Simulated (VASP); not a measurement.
# Ir (C2/m) in VASP: further runs

The runs below take Ir through single point, with LDA.

All numbers are computed with VASP 6.6.1; they aren't measurements. Logs are shortened: lines on timing, memory, paths and dates and some standing lists are left out, and cuts for length are marked.

## Step 1: The cell of the first run

Symmetry: C2/m, No. 12, monoclinic system. Conventional cell: a = 3.811 Å, b = 3.811 Å, c = 3.811 Å, α = 90.00°, β = 90.00°, γ = 90.00°. Within 3.4 Å of Ir (site symmetry m) lie 12 Ir at 2.55 to 2.84 Å.

## Step 2: Single point, LDA (atoms displaced along several vibrational modes)

INCAR reads:

```
SYSTEM = Ir
PREC = Accurate
ENCUT = 520
EDIFF = 1E-6
ISMEAR = 0
SIGMA = 0.15
LREAL = .False.
LASPH = .True.
NELM = 60
ALGO = Fast
ISIF = 2
LWAVE = .False.
LCHARG = .False.
GGA = CA
NBANDS = 16
```

KPOINTS reads:

```
regular mesh
0
Gamma
  16 16 12
  0 0 0
```

POSCAR reads:

```
Ir
1.0
    0.0000000000     -1.9054060557     -1.9054060557
    0.0000000000      1.9054060557     -1.9054060557
    3.8108121114      0.0000000000      0.0000000000
Ir
2
Direct
    0.5100765923      0.4899234077      0.4831531972
   -0.0100765923      0.0100765923      0.0168468028
```

Potentials or basis: VASP PAW LDA potentials, release 64 (Ir).

Launch:

```sh
$ cat potpaw_LDA.64/Ir/POTCAR > POTCAR
$ mpirun -np 1 vasp_std > vasp.out
```

OUTCAR:

```text
SYSTEM = Ir
   PREC = Accurate
   ENCUT = 520
   EDIFF = 1E-6
   ISMEAR = 0
   LREAL = .False.
   LASPH = .True.
   NELM = 60
   ISIF = 2
   GGA = CA

 ion  position               nearest neighbor table
   1  0.510  0.490  0.483-   2 2.55   2 2.61   2 2.61   2 2.66   2 2.73   2 2.79   2 2.79   2 2.84

   2  0.990  0.010  0.017-   1 2.55   1 2.61   1 2.61   1 2.66   1 2.73   1 2.79   1 2.79   1 2.84

  LATTYP: Found a simple tetragonal cell.
 ALAT       =     2.6946510858
 C/A-ratio  =     1.4142135624

  Lattice vectors:

 A1 = (   0.0000000000,  -1.9054060557,  -1.9054060557)
 A2 = (   0.0000000000,   1.9054060557,  -1.9054060557)
 A3 = (   3.8108121114,   0.0000000000,   0.0000000000)

Analysis of symmetry for initial positions (statically):
=====================================================================
 Subroutine PRICEL returns:
 Original cell was already a primitive cell.

 Routine SETGRP: Setting up the symmetry group for a
 simple tetragonal supercell.

 Subroutine GETGRP returns: Found  4 space group operations
 (whereof  2 operations were pure point group operations)
 out of a pool of 16 trial point group operations.

The static configuration has the point symmetry C_1h.
 The point group associated with its full space group is C_2h.

Analysis of symmetry for dynamics (positions and initial velocities):
=====================================================================
 Subroutine PRICEL returns:
 Original cell was already a primitive cell.

 Routine SETGRP: Setting up the symmetry group for a
 simple tetragonal supercell.

 Subroutine GETGRP returns: Found  4 space group operations
 (whereof  2 operations were pure point group operations)
 out of a pool of 16 trial point group operations.

The dynamic configuration has the point symmetry C_1h.
 The point group associated with its full space group is C_2h.

 Subroutine INISYM returns: Found  4 space group operations
 (whereof  2 operations are pure point group operations),
 and found     1 'primitive' translations

----------------------------------------------------------------------------------------

                                     Primitive cell

  volume of cell :      27.6709

  direct lattice vectors                    reciprocal lattice vectors
     0.000000000 -1.905406056 -1.905406056     0.000000000 -0.262411258 -0.262411258
     0.000000000  1.905406056 -1.905406056     0.000000000  0.262411258 -0.262411258
     3.810812111  0.000000000  0.000000000     0.262411258  0.000000000  0.000000000

  length of vectors
     2.694651086  2.694651086  3.810812111     0.371105560  0.371105560  0.262411258

  position of ions in fractional coordinates (direct lattice)
     0.510076592  0.489923408  0.483153197
     0.989923408  0.010076592  0.016846803

  ion indices of the primitive-cell ions
   primitive index   ion index
                 1           1
                 2           2

----------------------------------------------------------------------------------------

 KPOINTS: regular mesh

Automatic generation of k-mesh.
 Grid dimensions read from file:
 generate k-points for:   16   16   12

 Generating k-lattice:

  Cartesian coordinates                     Fractional coordinates (reciprocal lattice)
     0.000000000 -0.016400704 -0.016400704     0.062500000  0.000000000  0.000000000
     0.000000000  0.016400704 -0.016400704     0.000000000  0.062500000  0.000000000
     0.021867605  0.000000000  0.000000000     0.000000000  0.000000000  0.083333333

  Length of vectors
     0.023194097  0.023194097  0.021867605

  Shift w.r.t. Gamma in fractional coordinates (k-lattice)
     0.000000000  0.000000000  0.000000000

 Subroutine IBZKPT returns following result:
 ===========================================

 Found    826 irreducible k-points:

 Following reciprocal coordinates:
            Coordinates               Weight
  0.000000  0.000000  0.000000      1.000000
  0.062500  0.000000  0.000000      4.000000
  0.125000  0.000000  0.000000      4.000000
  0.187500  0.000000  0.000000      4.000000
  0.250000  0.000000  0.000000      4.000000
  0.312500  0.000000  0.000000      4.000000
[... 16 lines left out ...]
 -0.062500  0.437500  0.000000      4.000000
  0.500000  0.062500  0.000000      4.000000
 [... further k-points ...]
   k-points           NKPTS =    826   k-points in BZ     NKDIM =    826   number of bands    NBANDS=     16
   number of dos      NEDOS =    301   number of ions     NIONS =      2
   total plane-waves  NPLWV =  11200
   dimension x,y,z NGX =    20 NGY =   20 NGZ =   28
   dimension x,y,z NGXF=    40 NGYF=   40 NGZF=   56
   ions per type =               2
   NGX,Y,Z   is equivalent  to a cutoff of  12.34, 12.34, 12.21 a.u.
   NGXF,Y,Z  is equivalent  to a cutoff of  24.68, 24.68, 24.43 a.u.
 SYSTEM =  Ir
   PREC   = accura    normal or accurate (medium, high low for compatibility)
   ISTART =      0    job   : 0-new  1-cont  2-samecut
   ICHARG =      2    charge: 1-file 2-atom 10-const
   ISPIN  =      1    spin polarized calculation?
   LNONCOLLINEAR =      F non collinear calculations
   LSORBIT =      F    spin-orbit coupling
   LASPH  =      T    aspherical Exc in radial PAW
   ENCUT  =  520.0 eV  38.22 Ry    6.18 a.u.   5.01  5.01  7.09*2*pi/ulx,y,z
   NELM   =     60;   NELMIN=  2; NELMDL= -5     # of ELM steps
   EDIFF  = 0.1E-05   stopping-criterion for ELM
   LREAL  =      F    real-space projection
   EDIFFG = 0.1E-04   stopping-criterion for IOM
   NSW    =      0    number of steps for IOM
   IBRION =     -1    ionic relax: 0-MD 1-quasi-New 2-CG
   NFREE  =      0    steps in history (QN), initial steepest desc. (CG)
   ISIF   =      2    stress and relaxation
   ISYM   =      2    0-nonsym 1-usesym 2-fastsym
   POTIM  = 0.5000    time-step for ionic-motion
   TEBEG  =    0.0;   TEEND  =   0.0 temperature during run
   PSTRESS=    0.0 pullay stress
   NELECT =      18.0000    total number of electrons
   NUPDOWN=      -1.0000    fix difference up-down
   EMIN   =  10.00;   EMAX   =-10.00  energy-range for DOS
   EFERMI =   0.00;   METHOD = LEGACY
   ISMEAR =     0;   SIGMA  =   0.15  broadening in eV -4-tet -1-fermi 0-gaus
   EFERMI_NEDOS =   21; number of points for ismear=-14 and -15
   IALGO  =     68    algorithm
   IMIX   =      4    mixing-type and parameters
     AMIX     =   0.40;   BMIX     =  1.00
     AMIX_MAG =   1.60;   BMIX_MAG =  1.00
  volume/ion in A,a.u.               =      13.84        93.37
  Fermi-wavevector in a.u.,A,eV,Ry     =   1.418485  2.680548 27.376284  2.012100
  Thomas-Fermi vector in A             =   2.539606
   LORBIT       =      0    0 simple, 1 ext, 2 COOP (PROOUT), +10 PAW based schemes
   GGA     = CA    functional components
   LHFCALC =     F    Hartree Fock is set to
   AEXX    =    0.0000 exact exchange contribution
   IVDW    =     0    specifies the selected vdW correction
   LEPSILON=     F    determine dielectric tensor
   LRPA    =     F    only Hartree local field effects (RPA)
 non-spin polarized calculation
 RMM-DIIS sequential band-by-band and
 Gauss-broadening in eV      SIGMA  =   0.15
  energy-cutoff  :      520.00
  volume of cell :       27.67
 maximum number of plane-waves:       776
   NGX = 11   NGY = 11   NGZ = 15

 number of electron      17.9999999 magnetization

 Free energy of the ion-electron system (eV)
  ---------------------------------------------------
  ext. energy  EPLUGINS =         0.00000000
  ---------------------------------------------------
  free energy    TOTEN  =       -20.51095134 eV

  energy without entropy =      -20.48908814  energy(sigma->0) =      -20.50001974

 E-fermi :  10.7401     XC(G=0): -14.2578

 val. band max:       10.7399176679   @ k =   0.3750  -0.3750   0.1667
 cond. band min:      10.7422701642   @ k =   0.1250   0.0625   0.4167
 fundamental gap:      0.0023524962
 Fermi energy:        10.7401439514

 k-point     1 :       0.0000    0.0000    0.0000
  band No.  band energies     occupation
      1      -0.6366      2.00000
      2       2.4953      2.00000
      3       3.0083      2.00000
      4       6.5804      2.00000
      5       6.6083      2.00000
      6       6.7419      2.00000
[... 8 lines left out ...]
     15      22.5868      0.00000
     16      25.1348      0.00000

 k-point     2 :       0.0625    0.0000    0.0000
  band No.  band energies     occupation
      1      -0.5170      2.00000
      2       2.5846      2.00000
      3       3.0932      2.00000
      4       6.5441      2.00000
      5       6.6402      2.00000
      6       6.7846      2.00000
[... 8 lines left out ...]
     15      22.8858      0.00000
     16      25.3517      0.00000

 k-point     3 :       0.1250    0.0000    0.0000
  band No.  band energies     occupation
      1      -0.1676      2.00000
      2       2.8095      2.00000
      3       3.3713      2.00000
      4       6.3689      2.00000
      5       6.7740      2.00000
      6       6.9309      2.00000
[... 8 lines left out ...]
     15      23.7237      0.00000
     16      25.9451      0.00000

 k-point     4 :       0.1875    0.0000    0.0000
  band No.  band energies     occupation
      1       0.3849      2.00000
      2       3.0946      2.00000
      3       3.8560      2.00000
      4       6.1216      2.00000
      5       6.9739      2.00000
      6       7.0863      2.00000
[... 8 lines left out ...]
     15      24.9598      0.00000
     16      26.8123      0.00000
[... 324 lines left out ...]
 k-point    22 :       0.4375    0.0625    0.0000
  band No.  band energies     occupation
      1       3.5929      2.00000
      2       4.3146      2.00000
      3       5.3187      2.00000
      4       5.5108      2.00000
      5       5.6298      2.00000
      6       6.5014      2.00000
[... 8 lines left out ...]
     15      24.8792      0.00000
     16      27.1756      0.00000

 k-point    23 :      -0.0625    0.4375    0.0000
  band No.  band energies     occupation
      1       3.5945      2.00000
      2       4.3139      2.00000
      3       5.3300      2.00000
      4       5.5114      2.00000
      5       5.6251      2.00000
      6       6.4966      2.00000
[... 8 lines left out ...]
     15      24.8807      0.00000
     16      27.1827      0.00000

 k-point    24 :       0.5000    0.0625    0.0000
  band No.  band energies     occupation
      1       4.0933      2.00000
      2       4.2086      2.00000
      3       5.2208      2.00000
      4       5.3661      2.00000
      5       5.8621      2.00000
      6       6.1905      2.00000
[... 8 lines left out ...]
     15      25.4606      0.00000
     16      26.1499      0.00000

 [... further k-points ...]

------------------------ aborting loop because EDIFF is reached ----------------------------------------

  FORCE on cell =-STRESS in cart. coord.  units (eV):
  Direction    XX          YY          ZZ          XY          YZ          ZX
  --------------------------------------------------------------------------------------
  -------------------------------------------------------------------------------------
  Total        1.3990767      1.2235283      0.9793703      0.6335728      0.0000000      0.0000000
  in kB       81.0082972     70.8438239     56.7067661     36.6846585      0.0000000      0.0000000
  external PRESSURE =      69.5196291 kB  Pullay stress =       0.0000000 kB

 VOLUME and BASIS-vectors are now :
 -----------------------------------------------------------------------------
  energy-cutoff  :      520.00
  volume of cell :       27.67
      direct lattice vectors                 reciprocal lattice vectors
     0.000000000 -1.905406056 -1.905406056     0.000000000 -0.262411258 -0.262411258
     0.000000000  1.905406056 -1.905406056     0.000000000  0.262411258 -0.262411258
     3.810812111  0.000000000  0.000000000     0.262411258  0.000000000  0.000000000

 POSITION                                       TOTAL-FORCE (eV/Angst)
 -----------------------------------------------------------------------------------
      1.84121     -0.03840     -1.90541         1.885453      0.694393      0.000000
      0.06420     -1.86701     -1.90541        -1.885453     -0.694393      0.000000
 -----------------------------------------------------------------------------------
    total drift:                               -0.000000     -0.000000      0.000000

  FREE ENERGIE OF THE ION-ELECTRON SYSTEM (eV)
  ---------------------------------------------------
  free  energy   TOTEN  =       -20.5109513381 eV

  energy  without entropy=      -20.4890881350  energy(sigma->0) =      -20.50001974
```

It took 4.8 min on 1 thread of Intel Xeon Platinum 8488C (Sapphire Rapids), shared host; peak memory 0.39 GiB.

Results:

| Property | Result |
| --- | --- |
| Free energy | -20.5110 eV |
| Pressure | 7.0 GPa |
| Largest force | 2.009 eV/Å |
| Band gap on the k mesh | zero (bands 9 and 10 overlap by 3.01 eV) |

Forces in eV/Å, atoms in the order of the input:
```
Ir   1.885  0.694  0.000
Ir  -1.885 -0.694  0.000
```

Stress tensor (GPa, compression positive):
```
8.10 3.67 0.00
3.67 7.08 0.00
0.00 0.00 5.67
```

Caveat: the cell differs from its parent crystal (atoms displaced along several vibrational modes); the cell stands under pressure; spin-orbit coupling is left out, which moves the levels of the heavy elements; forces of over 1 eV/Å act on the atoms, so gaps and moduli don't describe the material at rest.

[end of part 1 of 2]
